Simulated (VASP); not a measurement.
# CoSn (P6/mmm) in VASP: notebook

CoSn is run at these levels: PBE; tasks: relaxation of shape and atoms at fixed volume, relaxation of cell and atoms.

All numbers are computed with VASP 6.6.1; they aren't measurements. Logs are shortened: lines on timing, memory, paths and dates and some standing lists are left out, and cuts for length are marked.

## (1) The cell of the first run

The structure is hexagonal, space group P6/mmm (No. 191). The conventional cell has a = 5.349 Å, b = 5.349 Å, c = 4.272 Å, α = 90.00°, β = 90.00°, γ = 120.00°. Within 3.5 Å of Co (site symmetry mmm) lie 6 Sn at 2.64 to 2.67 Å and 4 Co at 2.67 Å. Within 3.5 Å of Sn (site symmetry -6m2) lie 6 Co at 2.64 Å and 3 Sn at 3.09 Å. Within 3.5 Å of Sn (site symmetry 6/mmm) lie 6 Co at 2.67 Å.

## (2) Relaxation of shape and atoms at fixed volume, PBE (17.64 Å³/atom)

The input, INCAR:

```
SYSTEM = CoSn
  ALGO = Fast
  EDIFF = 1E-6
  EDIFFG = -0.01
  ENCUT = 600
  GGA = PE
  IBRION = 2
  ISIF = 4
  ISMEAR = 0
  LASPH = .True.
  LCHARG = .False.
  LREAL = .False.
  LWAVE = .False.
  NELM = 80
  NSW = 50
  PREC = Accurate
  SIGMA = 0.1
```

The input, KPOINTS:

```
k-points
0
Gamma
  9 9 8
  0 0 0
```

The input, POSCAR:

```
CoSn
1.0
    5.3490557641      0.0000000000      0.0000000000
   -2.6745278820      4.6324181779      0.0000000000
    0.0000000000      0.0000000000      4.2721302319
Co Sn
3 3
Direct
    0.0000000000      0.5000000000      0.0000000000
    0.5000000000      0.5000000000      0.0000000000
    0.5000000000      0.0000000000      0.0000000000
    0.6666666667      0.3333333333      0.5000000000
    0.3333333333      0.6666666667      0.5000000000
    0.0000000000      0.0000000000      0.0000000000
```

Potentials or basis: VASP PAW PBE potentials, release 64 (Co, Sn_d).

On the command line:

```sh
cat potpaw_PBE.64/Co/POTCAR potpaw_PBE.64/Sn_d/POTCAR > POTCAR
mpirun -np 1 vasp_std > vasp.out
```

OUTCAR:

```text
SYSTEM = CoSn
   EDIFF = 1E-6
   EDIFFG = -0.01
   ENCUT = 600
   GGA = PE
   IBRION = 2
   ISIF = 4
   ISMEAR = 0
   LASPH = .True.
   LREAL = .False.
   NELM = 80
   NSW = 50
   PREC = Accurate

 ion  position               nearest neighbor table
   1  0.000  0.500  0.000-   4 2.64   5 2.64   4 2.64   5 2.64   6 2.67   6 2.67   3 2.67   3 2.67
                             2 2.67   2 2.67
   2  0.500  0.500  0.000-   4 2.64   5 2.64   4 2.64   5 2.64   3 2.67   3 2.67   6 2.67   6 2.67
                             1 2.67   1 2.67
   3  0.500  0.000  0.000-   4 2.64   5 2.64   4 2.64   5 2.64   2 2.67   2 2.67   1 2.67   1 2.67
                             6 2.67   6 2.67
   4  0.667  0.333  0.500-   3 2.64   3 2.64   1 2.64   1 2.64   2 2.64   2 2.64   5 3.09   5 3.09
                             5 3.09   6 3.76   6 3.76   6 3.76   6 3.76   6 3.76   6 3.76
   5  0.333  0.667  0.500-   3 2.64   3 2.64   1 2.64   1 2.64   2 2.64   2 2.64   4 3.09   4 3.09
                             4 3.09   6 3.76   6 3.76   6 3.76   6 3.76   6 3.76   6 3.76
   6  0.000  0.000  0.000-   1 2.67   1 2.67   2 2.67   2 2.67   3 2.67   3 2.67   5 3.76   4 3.76
                             5 3.76   4 3.76   4 3.76   4 3.76   5 3.76   5 3.76   4 3.76   5 3.76

  LATTYP: Found a hexagonal cell.
 ALAT       =     5.3490557641
 C/A-ratio  =     0.7986699747

  Lattice vectors:

 A1 = (   5.3490557641,   0.0000000000,   0.0000000000)
 A2 = (  -2.6745278820,   4.6324181779,   0.0000000000)
 A3 = (   0.0000000000,   0.0000000000,   4.2721302319)

Analysis of symmetry for initial positions (statically):
=====================================================================
 Subroutine PRICEL returns:
 Original cell was already a primitive cell.

 Routine SETGRP: Setting up the symmetry group for a
 hexagonal supercell.

 Subroutine GETGRP returns: Found 24 space group operations
 (whereof 24 operations were pure point group operations)
 out of a pool of 24 trial point group operations.

The static configuration has the point symmetry D_6h.

Analysis of symmetry for dynamics (positions and initial velocities):
=====================================================================
 Subroutine PRICEL returns:
 Original cell was already a primitive cell.

 Routine SETGRP: Setting up the symmetry group for a
 hexagonal supercell.

 Subroutine GETGRP returns: Found 24 space group operations
 (whereof 24 operations were pure point group operations)
 out of a pool of 24 trial point group operations.

The dynamic configuration has the point symmetry D_6h.

 Subroutine INISYM returns: Found 24 space group operations
 (whereof 24 operations are pure point group operations),
 and found     1 'primitive' translations

----------------------------------------------------------------------------------------

                                     Primitive cell

  volume of cell :     105.8594

  direct lattice vectors                    reciprocal lattice vectors
     5.349055764  0.000000000  0.000000000     0.186948883  0.107934988  0.000000000
    -2.674527882  4.632418178  0.000000000     0.000000000  0.215869976  0.000000000
     0.000000000  0.000000000  4.272130232     0.000000000  0.000000000  0.234075261

  length of vectors
     5.349055764  5.349055764  4.272130232     0.215869976  0.215869976  0.234075261

  position of ions in fractional coordinates (direct lattice)
     0.000000000  0.500000000  0.000000000
     0.500000000  0.500000000  0.000000000
     0.500000000  0.000000000  0.000000000
     0.666666667  0.333333333  0.500000000
     0.333333333  0.666666667  0.500000000
     0.000000000  0.000000000  0.000000000

  ion indices of the primitive-cell ions
   primitive index   ion index
                 1           1
                 2           2
                 3           3
                 4           4
                 5           5
                 6           6

----------------------------------------------------------------------------------------

 KPOINTS: k-points

Automatic generation of k-mesh.
 Grid dimensions read from file:
 generate k-points for:    9    9    8

 Generating k-lattice:

  Cartesian coordinates                     Fractional coordinates (reciprocal lattice)
     0.020772098  0.011992776  0.000000000     0.111111111  0.000000000  0.000000000
     0.000000000  0.023985553  0.000000000     0.000000000  0.111111111  0.000000000
     0.000000000  0.000000000  0.029259408     0.000000000  0.000000000  0.125000000

  Length of vectors
     0.023985553  0.023985553  0.029259408

  Shift w.r.t. Gamma in fractional coordinates (k-lattice)
     0.000000000  0.000000000  0.000000000

 Subroutine IBZKPT returns following result:
 ===========================================

 Found     60 irreducible k-points:

 Following reciprocal coordinates:
            Coordinates               Weight
  0.000000  0.000000  0.000000      1.000000
  0.111111  0.000000  0.000000      6.000000
  0.222222  0.000000  0.000000      6.000000
  0.333333  0.000000  0.000000      6.000000
  0.444444  0.000000  0.000000      6.000000
  0.111111  0.111111  0.000000      6.000000
[... 16 lines left out ...]
  0.333333  0.222222  0.125000     24.000000
  0.333333  0.333333  0.125000      4.000000
 [... further k-points ...]
   k-points           NKPTS =     60   k-points in BZ     NKDIM =     60   number of bands    NBANDS=     41
   number of dos      NEDOS =    301   number of ions     NIONS =      6
   total plane-waves  NPLWV =  82944
   dimension x,y,z NGX =    48 NGY =   48 NGZ =   36
   dimension x,y,z NGXF=    96 NGYF=   96 NGZF=   72
   ions per type =               3   3
   NGX,Y,Z   is equivalent  to a cutoff of  14.92, 14.92, 14.01 a.u.
   NGXF,Y,Z  is equivalent  to a cutoff of  29.84, 29.84, 28.02 a.u.
 SYSTEM =  CoSn
   PREC   = accura    normal or accurate (medium, high low for compatibility)
   ISTART =      0    job   : 0-new  1-cont  2-samecut
   ICHARG =      2    charge: 1-file 2-atom 10-const
   ISPIN  =      1    spin polarized calculation?
   LNONCOLLINEAR =      F non collinear calculations
   LSORBIT =      F    spin-orbit coupling
   LASPH  =      T    aspherical Exc in radial PAW
   ENCUT  =  600.0 eV  44.10 Ry    6.64 a.u.  10.68 10.68  8.53*2*pi/ulx,y,z
   NELM   =     80;   NELMIN=  2; NELMDL= -5     # of ELM steps
   EDIFF  = 0.1E-05   stopping-criterion for ELM
   LREAL  =      F    real-space projection
   EDIFFG = -.1E-01   stopping-criterion for IOM
   NSW    =     50    number of steps for IOM
   IBRION =      2    ionic relax: 0-MD 1-quasi-New 2-CG
   NFREE  =      1    steps in history (QN), initial steepest desc. (CG)
   ISIF   =      4    stress and relaxation
   ISYM   =      2    0-nonsym 1-usesym 2-fastsym
   POTIM  = 0.5000    time-step for ionic-motion
   TEBEG  =    0.0;   TEEND  =   0.0 temperature during run
   PSTRESS=    0.0 pullay stress
   NELECT =      69.0000    total number of electrons
   NUPDOWN=      -1.0000    fix difference up-down
   EMIN   =  10.00;   EMAX   =-10.00  energy-range for DOS
   EFERMI =   0.00;   METHOD = LEGACY
   ISMEAR =     0;   SIGMA  =   0.10  broadening in eV -4-tet -1-fermi 0-gaus
   EFERMI_NEDOS =   21; number of points for ismear=-14 and -15
   IALGO  =     68    algorithm
   IMIX   =      4    mixing-type and parameters
     AMIX     =   0.40;   BMIX     =  1.00
     AMIX_MAG =   1.60;   BMIX_MAG =  1.00
  volume/ion in A,a.u.               =      17.64       119.06
  Fermi-wavevector in a.u.,A,eV,Ry     =   1.419432  2.682338 27.412863  2.014789
  Thomas-Fermi vector in A             =   2.540454
   LORBIT       =      0    0 simple, 1 ext, 2 COOP (PROOUT), +10 PAW based schemes
   GGA     = PE    functional components
   LHFCALC =     F    Hartree Fock is set to
   AEXX    =    0.0000 exact exchange contribution
   IVDW    =     0    specifies the selected vdW correction
   LEPSILON=     F    determine dielectric tensor
   LRPA    =     F    only Hartree local field effects (RPA)
 conjugate gradient relaxation of ions
 non-spin polarized calculation
 RMM-DIIS sequential band-by-band and
 Gauss-broadening in eV      SIGMA  =   0.10
  energy-cutoff  :      600.00
  volume of cell :      105.86
 maximum number of plane-waves:      3569
 NGX is ok and might be reduce to    48
   NGX = 21   NGY = 21   NGZ = 17

 number of electron      68.9999996 magnetization

 Free energy of the ion-electron system (eV)
  ---------------------------------------------------
  ext. energy  EPLUGINS =         0.00000000
  ---------------------------------------------------
  free energy    TOTEN  =       -33.22400419 eV

  energy without entropy =      -33.21103705  energy(sigma->0) =      -33.21752062

 E-fermi :   9.3461     XC(G=0): -11.5499

 val. band max:        9.3291019162   @ k =   0.3333   0.0000   0.1250
 cond. band min:       9.3624955269   @ k =   0.1111   0.0000   0.5000
 fundamental gap:      0.0333936108
 Fermi energy:         9.3461409190

 k-point     1 :       0.0000    0.0000    0.0000
  band No.  band energies     occupation
      1     -12.1544      2.00000
      2     -12.0447      2.00000
      3     -12.0447      2.00000
      4     -11.9966      2.00000
      5     -11.9966      2.00000
      6     -11.8940      2.00000
[... 33 lines left out ...]
     40      12.8314      0.00000
     41      14.6637      0.00000

 k-point     2 :       0.1111    0.0000    0.0000
  band No.  band energies     occupation
      1     -12.1537      2.00000
      2     -12.0453      2.00000
      3     -12.0446      2.00000
      4     -12.0054      2.00000
      5     -12.0013      2.00000
      6     -11.9118      2.00000
[... 957 lines left out ...]
     40      13.2680      0.00000
     41      14.0092      0.00000

 k-point    24 :       0.3333    0.3333    0.1250
  band No.  band energies     occupation
      1     -12.1465      2.00000
      2     -12.0773      2.00000
      3     -12.0440      2.00000
      4     -12.0440      2.00000
      5     -11.9768      2.00000
      6     -11.9768      2.00000
[... 33 lines left out ...]
     40      13.6965      0.00000
     41      13.7206      0.00000

 [... further k-points ...]

------------------------ aborting loop because EDIFF is reached ----------------------------------------

  FORCE on cell =-STRESS in cart. coord.  units (eV):
  Direction    XX          YY          ZZ          XY          YZ          ZX
  --------------------------------------------------------------------------------------
  -------------------------------------------------------------------------------------
  Total       -2.3330562     -2.3330562     -2.3822069     -0.0000000      0.0000000     -0.0000000
  in kB      -35.3107074    -35.3107074    -36.0546006     -0.0000000      0.0000000     -0.0000000
  external PRESSURE =     -35.5586718 kB  Pullay stress =       0.0000000 kB

 VOLUME and BASIS-vectors are now :
 -----------------------------------------------------------------------------
  energy-cutoff  :      600.00
  volume of cell :      105.86
      direct lattice vectors                 reciprocal lattice vectors
     5.349055764  0.000000000  0.000000000     0.186948883  0.107934988  0.000000000
    -2.674527882  4.632418178  0.000000000     0.000000000  0.215869976  0.000000000
     0.000000000  0.000000000  4.272130232     0.000000000  0.000000000  0.234075261

 POSITION                                       TOTAL-FORCE (eV/Angst)
 -----------------------------------------------------------------------------------
     -1.33726      2.31621      0.00000        -0.000000      0.000000      0.000000
      1.33726      2.31621      0.00000        -0.000000      0.000000      0.000000
      2.67453      0.00000      0.00000        -0.000000      0.000000      0.000000
      2.67453      1.54414      2.13607         0.000000      0.000000     -0.000000
     -0.00000      3.08828      2.13607         0.000000      0.000000      0.000000
      0.00000      0.00000      0.00000        -0.000000      0.000000      0.000000
 -----------------------------------------------------------------------------------
    total drift:                               -0.000000      0.000000      0.000000

  FREE ENERGIE OF THE ION-ELECTRON SYSTEM (eV)
  ---------------------------------------------------
  free  energy   TOTEN  =       -33.2240041929 eV

  energy  without entropy=      -33.2110370533  energy(sigma->0) =      -33.21752062

 reached required accuracy - stopping structural energy minimisation
```

Run time: 4.4 min. Hardware: 1 thread of Intel Xeon 6975P-C (Granite Rapids), shared host; peak memory 0.44 GiB.

Results:

```yaml
Free_energy: -33.2240 eV
Pressure_after_relaxing: -3.6 GPa
Band_gap_on_the_k_mesh: zero (an odd number of electrons rules out a gap without spin polarisation)
```

Final structure:
```xyz
6
Lattice="5.3491 0.0000 0.0000 -2.6745 4.6324 0.0000 0.0000 0.0000 4.2721" Properties=species:S:1:pos:R:3 pbc="T T T"
Co   -1.3373    2.3162    0.0000
Co    1.3373    2.3162    0.0000
Co    2.6745    0.0000    0.0000
Sn    2.6745    1.5441    2.1361
Sn    0.0000    3.0883    2.1361
Sn    0.0000    0.0000    0.0000
```

Levels at points of the mesh, in eV from the Fermi level:
```tsv
k point	band 32	band 33	band 34	band 35	band 36	band 37
(0.00, 0.00, 0.00)	-0.40	-0.37	-0.37	0.49	0.53	1.30
(0.00, 0.00, 0.50)	-0.46	-0.45	-0.45	-0.36	-0.36	-0.09
```

Caveat: spin-orbit coupling is left out, which moves the levels of the heavy elements; the run has no spin polarisation. Spin polarisation is off, so any magnetic state and its effect on volume and gap are missing.

## (3) Relaxation of shape and atoms at fixed volume, PBE (18.16 Å³/atom)

This run uses another cell than the first one, of 18.16 Å³/atom.

The input, INCAR:

```
  ALGO = Fast
  EDIFF = 1E-6
  EDIFFG = -0.01
  ENCUT = 600
  GGA = PE
  IBRION = 2
  ISIF = 4
  ISMEAR = 0
  LASPH = T
  LCHARG = F
  LREAL = F
  LWAVE = F
  NELM = 100
  NSW = 50
  PREC = Accurate
  SIGMA = 0.1
```

The input, KPOINTS:

```
k-points
0
Gamma
  9 9 8
```

Changes to POSCAR since step 2:

```diff
@@ -2,5 +2,5 @@
 1.0
-    5.3490557641      0.0000000000      0.0000000000
-   -2.6745278820      4.6324181779      0.0000000000
-    0.0000000000      0.0000000000      4.2721302319
+    5.4004921480      0.0000000000      0.0000000000
+   -2.7002460740      4.6769633931      0.0000000000
+    0.0000000000      0.0000000000      4.3132109273
 Co Sn
```

Potentials or basis: VASP PAW PBE potentials, release 64 (Co, Sn_d).

On the command line:

```sh
cat potpaw_PBE.64/Co/POTCAR potpaw_PBE.64/Sn_d/POTCAR > POTCAR
mpirun -np 1 vasp_std > vasp.out
```

Wall time 4.3 min (1 thread of Intel Xeon 6975P-C (Granite Rapids), shared host); peak memory 0.44 GiB.

The run converged. Its results:

| Item | Value |
| --- | --- |
| Free energy | -33.1268 eV |
| Pressure after relaxing | -6.5 GPa |
| Band gap on the k mesh | zero (an odd number of electrons rules out a gap without spin polarisation) |

Stress tensor (GPa, compression positive):
```
-6.48  0.00  0.00
 0.00 -6.48  0.00
 0.00  0.00 -6.56
```

Final structure:
```
CELL_PARAMETERS angstrom
5.40049 0.00000 0.00000
-2.70025 4.67696 0.00000
0.00000 0.00000 4.31321
ATOMIC_POSITIONS crystal
Co 0.00000 0.50000 0.00000
Co 0.50000 0.50000 0.00000
Co 0.50000 0.00000 0.00000
Sn 0.66667 0.33333 0.50000
Sn 0.33333 0.66667 0.50000
Sn 0.00000 0.00000 0.00000
```

Levels at points of the mesh, in eV from the Fermi level:
```csv
k point,band 31,band 32,band 33,band 34,band 35,band 36,band 37,band 38
"(0.00, 0.00, 0.00)",-0.39,-0.39,-0.36,-0.36,0.46,0.47,1.25,1.25
"(0.00, 0.00, 0.50)",-0.84,-0.44,-0.44,-0.44,-0.35,-0.35,-0.07,0.46
```

Caveat: spin-orbit coupling is left out, which moves the levels of the heavy elements; the run has no spin polarisation.

## (4) Relaxation of shape and atoms at fixed volume, PBE (18.84 Å³/atom)

This run uses another cell than the first one, of 18.84 Å³/atom.

The input, INCAR:

```
SYSTEM = CoSn
PREC     = Accurate       ! precision mode
ENCUT    = 600            ! plane-wave cutoff, eV
EDIFF    = 1E-7           ! SCF threshold, eV
ISMEAR   = 0              ! smearing method
SIGMA    = 0.1            ! smearing width, eV
LREAL    = .FALSE.        ! projectors in reciprocal space
LASPH    = .TRUE.         ! aspherical terms in the spheres
NELM     = 60             ! most SCF steps
ALGO     = Fast           ! electronic algorithm
ISIF     = 4              ! what is computed and relaxed
LWAVE    = .FALSE.        ! write WAVECAR
LCHARG   = .FALSE.        ! write CHGCAR
GGA      = PE             ! functional
IBRION   = 2              ! ionic algorithm
NSW      = 50             ! ionic steps
EDIFFG   = -0.01          ! ionic threshold
```

The input, KPOINTS:

```
regular mesh
0
G
  9 9 8
  0 0 0
```

Changes to POSCAR since step 3:

```diff
@@ -2,5 +2,5 @@
 1.0
-    5.4004921480      0.0000000000      0.0000000000
-   -2.7002460740      4.6769633931      0.0000000000
-    0.0000000000      0.0000000000      4.3132109273
+    5.4675858674      0.0000000000      0.0000000000
+   -2.7337929337      4.7350682585      0.0000000000
+    0.0000000000      0.0000000000      4.3667966664
 Co Sn
```

On the command line:

```sh
cat potpaw_PBE.64/Co/POTCAR potpaw_PBE.64/Sn_d/POTCAR > POTCAR
mpirun -np 1 vasp_std > vasp.out
```

Run time: 4.3 min. Hardware: 1 thread of Intel Xeon 6975P-C (Granite Rapids), shared host; peak memory 0.45 GiB.

It converged, with:

| Property | Result |
| --- | --- |
| Free energy | -32.9185 eV |
| Pressure after relaxing | -9.7 GPa |
| Band gap on the k mesh | zero (an odd number of electrons rules out a gap without spin polarisation) |

Stress tensor (GPa, compression positive):
```
-9.64  0.00  0.00
 0.00 -9.64  0.00
 0.00  0.00 -9.72
```

Final structure:
```yaml
crystal:
  lattice:
    - [5.46759, 0.00000, 0.00000]
    - [-2.73379, 4.73507, 0.00000]
    - [0.00000, 0.00000, 4.36680]
  atoms:
    - { symbol: Co, position: [0.00000, 0.50000, 0.00000] }
    - { symbol: Co, position: [0.50000, 0.50000, 0.00000] }
    - { symbol: Co, position: [0.50000, 0.00000, 0.00000] }
    - { symbol: Sn, position: [0.66667, 0.33333, 0.50000] }
    - { symbol: Sn, position: [0.33333, 0.66667, 0.50000] }
    - { symbol: Sn, position: [0.00000, 0.00000, 0.00000] }
```

Levels at points of the mesh, in eV from the Fermi level:
```csv
k point,band 30,band 31,band 32,band 33,band 34,band 35,band 36,band 37,band 38,band 39
"(0.00, 0.00, 0.00)",-0.37,-0.37,-0.37,-0.35,-0.35,0.39,0.43,1.18,1.18,2.68
"(0.00, 0.00, 0.50)",-0.81,-0.81,-0.42,-0.42,-0.41,-0.34,-0.34,-0.05,0.43,0.80
```

Caveat: spin-orbit coupling is left out, which moves the levels of the heavy elements; the run has no spin polarisation.

[end of part 1 of 2]

The gap in the log of VASP goes by the Fermi energy; the results here count the filled bands.